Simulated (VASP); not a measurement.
# SnO2 in VASP: further runs

Runs on SnO2. Level: PBE. Tasks: single point.

Everything below comes from runs of VASP 6.6.1. Logs are shortened: lines on timing, memory, paths and dates and some standing lists are left out, and cuts for length are marked.

**1. The cell of the first run**

The typed cell holds 6 atoms: a = 4.753 Å, b = 4.753 Å, c = 3.341 Å, α = 90.00°, β = 90.00°, γ = 90.00°.

**2. Single point, PBE (12.58 Å³/atom, c/a of the conventional cell at fixed volume 0.7029)**

INCAR

```
SYSTEM = SnO2
ALGO = Normal ; EDIFF = 1E-6
ENCUT = 520 ; GGA = PE
ISIF = 2 ; ISMEAR = 0
LASPH = .True. ; LCHARG = .False.
LREAL = .False. ; LWAVE = .False.
NBANDS = 35 ; NELM = 100
PREC = Accurate ; SIGMA = 0.05
```

KPOINTS

```
k-points
0
Gamma
  6 6 8
  0 0 0
```

POSCAR

```
SnO2
1.0
    4.7528685914      0.0000000000      0.0000000000
    0.0000000000      4.7528820433      0.0000000000
    0.0000000000      0.0000000000      3.3407913329
Sn O
2 4
Direct
    0.5000000000      0.5000000000      0.5000000000
    0.0000000000      0.0000000000      0.0000000000
    0.3065724418      0.3066303342      0.0000000000
    0.8065724418      0.1933696658      0.5000000000
    0.1934275582      0.8066303342      0.5000000000
    0.6934275582      0.6933696658      0.0000000000
```

Potentials or basis: VASP PAW PBE potentials, release 64 (Sn_d, O).

On the command line:

```
$ cat potpaw_PBE.64/Sn_d/POTCAR potpaw_PBE.64/O/POTCAR > POTCAR
$ mpirun -np 1 vasp_std > vasp.out
```

OUTCAR:

```text
SYSTEM = SnO2
   EDIFF = 1E-6
   ENCUT = 520
   GGA = PE
   ISIF = 2
   ISMEAR = 0
   LASPH = .True.
   LREAL = .False.
   NELM = 100
   PREC = Accurate

 ion  position               nearest neighbor table
   1  0.500  0.500  0.500-   4 2.06   5 2.06   3 2.12   6 2.12   3 2.12   6 2.12   2 3.75   2 3.75
                             2 3.75   2 3.75   2 3.75   2 3.75   2 3.75   2 3.75
   2  0.000  0.000  0.000-   3 2.06   6 2.06   5 2.12   4 2.12   4 2.12   5 2.12   1 3.75   1 3.75
                             1 3.75   1 3.75   1 3.75   1 3.75   1 3.75   1 3.75
   3  0.307  0.307  0.000-   2 2.06   1 2.12   1 2.12
   4  0.807  0.193  0.500-   1 2.06   2 2.12   2 2.12
   5  0.193  0.807  0.500-   1 2.06   2 2.12   2 2.12
   6  0.693  0.693  0.000-   2 2.06   1 2.12   1 2.12

  LATTYP: Found a simple tetragonal cell.
 ALAT       =     4.7528685914
 C/A-ratio  =     0.7029000000

  Lattice vectors:

 A1 = (   4.7528685914,   0.0000000000,   0.0000000000)
 A2 = (   0.0000000000,   4.7528820433,   0.0000000000)
 A3 = (   0.0000000000,   0.0000000000,   3.3407913329)

Analysis of symmetry for initial positions (statically):
=====================================================================
 Subroutine PRICEL returns:
 Original cell was already a primitive cell.

 Routine SETGRP: Setting up the symmetry group for a
 simple tetragonal supercell.

 Subroutine GETGRP returns: Found  8 space group operations
 (whereof  4 operations were pure point group operations)
 out of a pool of 16 trial point group operations.

The static configuration has the point symmetry C_2h.
 The point group associated with its full space group is D_2h.

Analysis of symmetry for dynamics (positions and initial velocities):
=====================================================================
 Subroutine PRICEL returns:
 Original cell was already a primitive cell.

 Routine SETGRP: Setting up the symmetry group for a
 simple tetragonal supercell.

 Subroutine GETGRP returns: Found  8 space group operations
 (whereof  4 operations were pure point group operations)
 out of a pool of 16 trial point group operations.

The dynamic configuration has the point symmetry C_2h.
 The point group associated with its full space group is D_2h.

 Subroutine INISYM returns: Found  8 space group operations
 (whereof  4 operations are pure point group operations),
 and found     1 'primitive' translations

[... 103 lines left out ...]
   LREAL  =      F    real-space projection
   EDIFFG = 0.1E-04   stopping-criterion for IOM
   NSW    =      0    number of steps for IOM
   IBRION =     -1    ionic relax: 0-MD 1-quasi-New 2-CG
   NFREE  =      0    steps in history (QN), initial steepest desc. (CG)
   ISIF   =      2    stress and relaxation
   ISYM   =      2    0-nonsym 1-usesym 2-fastsym
   POTIM  = 0.5000    time-step for ionic-motion
   TEBEG  =    0.0;   TEEND  =   0.0 temperature during run
   PSTRESS=    0.0 pullay stress
   NELECT =      52.0000    total number of electrons
   NUPDOWN=      -1.0000    fix difference up-down
   EMIN   =  10.00;   EMAX   =-10.00  energy-range for DOS
   EFERMI =   0.00;   METHOD = LEGACY
   ISMEAR =     0;   SIGMA  =   0.05  broadening in eV -4-tet -1-fermi 0-gaus
   EFERMI_NEDOS =   21; number of points for ismear=-14 and -15
   IALGO  =     38    algorithm
   IMIX   =      4    mixing-type and parameters
     AMIX     =   0.40;   BMIX     =  1.00
     AMIX_MAG =   1.60;   BMIX_MAG =  1.00
  volume/ion in A,a.u.               =      12.58        84.88
  Fermi-wavevector in a.u.,A,eV,Ry     =   1.445956  2.732461 28.446926  2.090790
  Thomas-Fermi vector in A             =   2.564080
   LORBIT       =      0    0 simple, 1 ext, 2 COOP (PROOUT), +10 PAW based schemes
   GGA     = PE    functional components
   LHFCALC =     F    Hartree Fock is set to
   AEXX    =    0.0000 exact exchange contribution
   IVDW    =     0    specifies the selected vdW correction
   LEPSILON=     F    determine dielectric tensor
   LRPA    =     F    only Hartree local field effects (RPA)
 non-spin polarized calculation
 Gauss-broadening in eV      SIGMA  =   0.05
  energy-cutoff  :      520.00
  volume of cell :       75.47
 maximum number of plane-waves:      2068
   NGX = 17   NGY = 17   NGZ = 13

 number of electron      52.0000004 magnetization

 Free energy of the ion-electron system (eV)
  ---------------------------------------------------
  ext. energy  EPLUGINS =         0.00000000
  ---------------------------------------------------
  free energy    TOTEN  =       -37.24905305 eV

  energy without entropy =      -37.24905305  energy(sigma->0) =      -37.24905305

 E-fermi :   5.8522     XC(G=0): -10.9981

 val. band max:        5.5380657588   @ k =   0.0000   0.0000   0.0000
 cond. band min:       6.0509275564   @ k =   0.0000   0.0000   0.0000
 fundamental gap:      0.5128617977
 Fermi energy:         5.8522198042

 k-point     1 :       0.0000    0.0000    0.0000
  band No.  band energies     occupation
      1     -15.4712      2.00000
      2     -14.7500      2.00000
      3     -14.6499      2.00000
      4     -14.6205      2.00000
      5     -14.6205      2.00000
      6     -14.6111      2.00000
[... 901 lines left out ...]
     34      17.5614      0.00000
     35      17.8449      0.00000

 [... further k-points ...]

------------------------ aborting loop because EDIFF is reached ----------------------------------------

  FORCE on cell =-STRESS in cart. coord.  units (eV):
  Direction    XX          YY          ZZ          XY          YZ          ZX
  --------------------------------------------------------------------------------------
  -------------------------------------------------------------------------------------
  Total        0.9535717      0.9542987     -3.0594926     -0.0000000      0.0000000      0.0000000
  in kB       20.2442514     20.2596870    -64.9527876     -0.0000000      0.0000000      0.0000000
  external PRESSURE =      -8.1496164 kB  Pullay stress =       0.0000000 kB

 VOLUME and BASIS-vectors are now :
 -----------------------------------------------------------------------------
  energy-cutoff  :      520.00
  volume of cell :       75.47
      direct lattice vectors                 reciprocal lattice vectors
     4.752868591  0.000000000  0.000000000     0.210399253  0.000000000  0.000000000
     0.000000000  4.752882043  0.000000000     0.000000000  0.210398657  0.000000000
     0.000000000  0.000000000  3.340791333     0.000000000  0.000000000  0.299330278

 POSITION                                       TOTAL-FORCE (eV/Angst)
 -----------------------------------------------------------------------------------
      2.37643      2.37644      1.67040         0.000000     -0.000000      0.000000
      0.00000      0.00000      0.00000         0.000000     -0.000000      0.000000
      1.45710      1.45738      0.00000         0.060165      0.059973     -0.000000
      3.83353      0.91906      1.67040         0.060165     -0.059973      0.000000
      0.91934      3.83382      1.67040        -0.060165      0.059973      0.000000
      3.29577      3.29550      0.00000        -0.060165     -0.059973      0.000000
 -----------------------------------------------------------------------------------
    total drift:                                0.000000      0.000000      0.000000

  FREE ENERGIE OF THE ION-ELECTRON SYSTEM (eV)
  ---------------------------------------------------
  free  energy   TOTEN  =       -37.2490530473 eV

  energy  without entropy=      -37.2490530473  energy(sigma->0) =      -37.24905305
```

OSZICAR:

```text
N       E                     dE             d eps       ncg     rms          rms(c)
DAV:   1     0.629521979670E+03    0.62952E+03   -0.25506E+04  6214   0.228E+03
DAV:   2     0.573488822321E+02   -0.57217E+03   -0.53939E+03  6008   0.605E+02
DAV:   3    -0.382736937241E+02   -0.95623E+02   -0.93973E+02  6120   0.206E+02
DAV:   4    -0.432899042690E+02   -0.50162E+01   -0.49774E+01  7017   0.509E+01
DAV:   5    -0.434233546149E+02   -0.13345E+00   -0.13321E+00  7070   0.874E+00    0.156E+01
DAV:   6    -0.371835948723E+02    0.62398E+01   -0.17705E+01  8835   0.646E+01    0.598E+00
DAV:   7    -0.372828441980E+02   -0.99249E-01   -0.20207E+00  6391   0.791E+00    0.317E+00
DAV:   8    -0.372568594184E+02    0.25985E-01   -0.19751E-01  8356   0.390E+00    0.736E-01
DAV:   9    -0.372481383482E+02    0.87211E-02   -0.36308E-02  9118   0.281E+00    0.129E-01
DAV:  10    -0.372489760441E+02   -0.83770E-03   -0.43931E-03  7032   0.585E-01    0.467E-02
DAV:  11    -0.372490551358E+02   -0.79092E-04   -0.20454E-04  8632   0.125E-01    0.208E-02
DAV:  12    -0.372490560668E+02   -0.93100E-06   -0.13949E-05  8194   0.271E-02    0.137E-02
DAV:  13    -0.372490527785E+02    0.32883E-05   -0.93531E-06  6775   0.371E-02    0.273E-03
DAV:  14    -0.372490530473E+02   -0.26876E-06   -0.68331E-07  3599   0.593E-03
   1 F= -.37249053E+02 E0= -.37249053E+02  d E =-.135455E-10
```

stdout:

```text
POSCAR found type information on POSCAR SnO
 POSCAR found :  2 types and       6 ions
 scaLAPACK will be used
 LDA part: xc-table for (Slater+PW92), standard interpolation
 POSCAR, INCAR and KPOINTS ok, starting setup
 FFT: planning ... GRIDC
 FFT: planning ... GRID_SOFT
 FFT: planning ... GRID
 WAVECAR not read
 entering main loop
```

Wall time 75 s (1 thread of Intel Xeon 6975P-C (Granite Rapids), shared host); peak memory 0.29 GiB.

Results:

| Quantity | Value |
| --- | --- |
| Free energy | -37.2491 eV |
| Pressure | -0.8 GPa |
| Largest force | 0.085 eV/Å |
| Band gap on the k mesh | 0.51 eV |

Forces in eV/Å, atoms in the order of the input:
```
Sn   0.000  0.000  0.000
Sn   0.000  0.000  0.000
O    0.060  0.060  0.000
O    0.060 -0.060  0.000
O   -0.060  0.060  0.000
O   -0.060 -0.060  0.000
```

Caveat: the cell differs from its parent crystal (c/a of the conventional cell at fixed volume 0.7029); the stress differs along the axes, from -6 to 2 GPa; semilocal functionals underestimate gaps, and a narrow one can read as zero; spin-orbit coupling is left out, which moves the levels of the heavy elements.

**3. Single point, PBE**

INCAR

```
SYSTEM = SnO2
PREC = Accurate
ENCUT = 520
EDIFF = 1E-6
ISMEAR = 0
SIGMA = 0.05
LREAL = .FALSE.
LASPH = .TRUE.
NELM = 80
ALGO = Normal
ISIF = 2
LWAVE = .FALSE.
LCHARG = .FALSE.
GGA = PE
NBANDS = 35
```

KPOINTS

```
Automatic mesh
0
G
  6 6 8
  0 0 0
```

POSCAR

```
SnO2
1.0
    4.9075720859      0.0000000000      0.0000000000
    0.0000000000      4.9075859756      0.0000000000
    0.0000000000      0.0000000000      3.1334847768
Sn O
2 4
Direct
    0.5000000000      0.5000000000      0.5000000000
    0.0000000000      0.0000000000      0.0000000000
    0.2772793161      0.2773372085      0.0000000000
    0.7772793161      0.2226627915      0.5000000000
    0.2227206839      0.7773372085      0.5000000000
    0.7227206839      0.7226627915      0.0000000000
```

Potentials or basis: VASP PAW PBE potentials, release 64 (Sn_d, O).

On the command line:

```
$ cat potpaw_PBE.64/Sn_d/POTCAR potpaw_PBE.64/O/POTCAR > POTCAR
$ mpirun -np 1 vasp_std > vasp.out
```

Run time: 66 s. Hardware: 1 thread of Intel Xeon 6975P-C (Granite Rapids), shared host; peak memory 0.28 GiB.

It converged, with:

```
Free energy            : -35.8472 eV
Pressure               : 3.8 GPa
Largest force          : 3.392 eV/Å
Band gap on the k mesh : 0.12 eV (least direct gap 0.14 eV)
```

Forces in eV/Å, atoms in the order of the input:
```
Sn   0.000  0.000  0.000
Sn   0.000  0.000  0.000
O    2.399  2.399  0.000
O    2.399 -2.399  0.000
O   -2.399  2.399  0.000
O   -2.399 -2.399  0.000
```

Stress tensor (GPa, compression positive):
```
2.52 0.00 0.00
0.00 2.54 0.00
0.00 0.00 6.38
```

Levels at points of the mesh, in eV from the valence-band top:
| k point | band 23 | band 24 | band 25 | band 26 | band 27 | band 28 | band 29 | band 30 |
| --- | --- | --- | --- | --- | --- | --- | --- | --- |
| (0.00, 0.00, 0.00) | -1.09 | -0.78 | -0.78 | -0.02 | 0.12 | 6.12 | 6.12 | 6.98 |
| (0.50, 0.00, 0.00) | -1.03 | -1.03 | -0.47 | -0.47 | 3.70 | 3.70 | 7.66 | 7.66 |
| (0.00, 0.50, 0.00) | -1.03 | -1.03 | -0.47 | -0.47 | 3.70 | 3.70 | 7.67 | 7.67 |
| (0.50, 0.50, 0.00) | -1.18 | -1.18 | -0.93 | -0.93 | 4.72 | 4.72 | 7.61 | 7.61 |
| (0.00, 0.00, 0.50) | -1.51 | -1.51 | -1.13 | -1.13 | 5.11 | 5.11 | 7.68 | 7.68 |
| (0.50, 0.00, 0.50) | -1.00 | -1.00 | -0.73 | -0.73 | 5.46 | 5.46 | 6.05 | 6.05 |
| (0.00, 0.50, 0.50) | -1.00 | -1.00 | -0.73 | -0.73 | 5.46 | 5.46 | 6.05 | 6.05 |
| (0.50, 0.50, 0.50) | -0.76 | -0.76 | -0.64 | -0.64 | 2.71 | 2.71 | 9.05 | 9.05 |

Caveat: the cell differs from its parent crystal (atoms shifted along a free coordinate, c/a of the conventional cell at fixed volume 0.6385); the cell stands under pressure; semilocal functionals underestimate gaps, and a narrow one can read as zero; spin-orbit coupling is left out, which moves the levels of the heavy elements; forces of over 1 eV/Å act on the atoms, so gaps and moduli don't describe the material at rest. A k mesh can miss the band edges.

**4. Single point, PBE**

INCAR

```
SYSTEM = SnO2
  PREC = Accurate
  ENCUT = 520
  EDIFF = 1E-6
  ISMEAR = 0
  SIGMA = 0.05
  LREAL = .False.
  LASPH = .True.
  NELM = 100
  ALGO = Normal
  ISIF = 2
  LWAVE = .False.
  LCHARG = .True.
  GGA = PE
  LELF = .True.
  LVHAR = .True.
  NBANDS = 35
```

KPOINTS

```
Automatic mesh
0
Gamma
  6 6 8
  0 0 0
```

POSCAR

```
SnO2
1.0
    4.7289933970      0.0000000000      0.0000000000
    0.0000000000      4.7290067813      0.0000000000
    0.0000000000      0.0000000000      3.3746096881
Sn O
2 4
Direct
    0.5000000000      0.5000000000      0.5000000000
    0.0000000000      0.0000000000      0.0000000000
    0.2699560347      0.2700139271      0.0000000000
    0.7699560347      0.2299860729      0.5000000000
    0.2300439653      0.7700139271      0.5000000000
    0.7300439653      0.7299860729      0.0000000000
```

On the command line:

```
$ cat potpaw_PBE.64/Sn_d/POTCAR potpaw_PBE.64/O/POTCAR > POTCAR
$ mpirun -np 1 vasp_std > vasp.out
```

It took 67 s on 1 thread of Intel Xeon 6975P-C (Granite Rapids), shared host; peak memory 0.29 GiB.

Results (log left out):

- Free energy: -34.5517 eV
- Pressure: 15.6 GPa
- Largest force: 5.576 eV/Å
- Band gap on the k mesh: 0.72 eV

Forces on the atoms (eV/Å):
```
Sn   0.000  0.000  0.000
Sn   0.000  0.000  0.000
O    3.943  3.943  0.000
O    3.943 -3.943  0.000
O   -3.943  3.943  0.000
O   -3.943 -3.943  0.000
```

Stress tensor (GPa, compression positive):
```
25.23  0.00  0.00
 0.00 25.24  0.00
 0.00  0.00 -3.61
```

Levels at points of the mesh, in eV from the valence-band top:
| k point | band 24 | band 25 | band 26 | band 27 | band 28 | band 29 |
| --- | --- | --- | --- | --- | --- | --- |
| (0.00, 0.00, 0.00) | -0.83 | -0.83 | 0.00 | 0.72 | 5.60 | 5.60 |
| (0.50, 0.00, 0.00) | -1.19 | -0.53 | -0.53 | 4.29 | 4.29 | 7.26 |
| (0.00, 0.50, 0.00) | -1.19 | -0.53 | -0.53 | 4.29 | 4.29 | 7.26 |
| (0.50, 0.50, 0.00) | -1.43 | -0.76 | -0.76 | 5.34 | 5.34 | 7.32 |
| (0.00, 0.00, 0.50) | -1.64 | -1.20 | -1.20 | 5.40 | 5.40 | 8.39 |
| (0.50, 0.00, 0.50) | -1.03 | -0.57 | -0.57 | 5.98 | 5.98 | 6.78 |
| (0.00, 0.50, 0.50) | -1.03 | -0.57 | -0.57 | 5.98 | 5.98 | 6.78 |
| (0.50, 0.50, 0.50) | -0.67 | -0.57 | -0.57 | 3.12 | 3.12 | 9.42 |

Caveat: the cell differs from its parent crystal (atoms shifted along a free coordinate, c/a of the conventional cell at fixed volume 0.7136); the stress differs along the axes, from -4 to 25 GPa; semilocal functionals underestimate gaps, and a narrow one can read as zero; spin-orbit coupling is left out, which moves the levels of the heavy elements; forces of over 1 eV/Å act on the atoms, so gaps and moduli don't describe the material at rest.

**5. Summary**

| cell | gap on the mesh (eV) | pressure (GPa) | largest force (eV/Å) |
| --- | --- | --- | --- |
| a = 4.753, b = 4.753, c = 3.341 Å, 6 atoms, atomic positions A | 0.51 | -0.8 | 0.08 |
| a = 4.908, b = 4.908, c = 3.133 Å, 6 atoms, atomic positions B | 0.12 | 3.8 | 3.39 |
| a = 4.729, b = 4.729, c = 3.375 Å, 6 atoms, atomic positions C | 0.72 | 15.6 | 5.58 |

Alike in all rows: task single point; level PBE; potentials or basis VASP PAW PBE potentials, release 64 (Sn_d, O); no spin polarisation; k mesh 6 × 6 × 8; cutoff (eV) 520; smearing gaussian 0.05 eV.

Caveats: semilocal functionals underestimate gaps, and a narrow one can read as zero; spin-orbit coupling is left out, which moves the levels of the heavy elements; forces of over 1 eV/Å act on the atoms, so gaps and moduli don't describe the material at rest (at least some runs); the stress differs along the axes, from -6 to 2 GPa (at least some runs); the cell stands under pressure (at least some runs); the stress differs along the axes, from -4 to 25 GPa (at least some runs).

Total energies depend on the potentials used, so only differences within one code and one set of settings carry meaning.
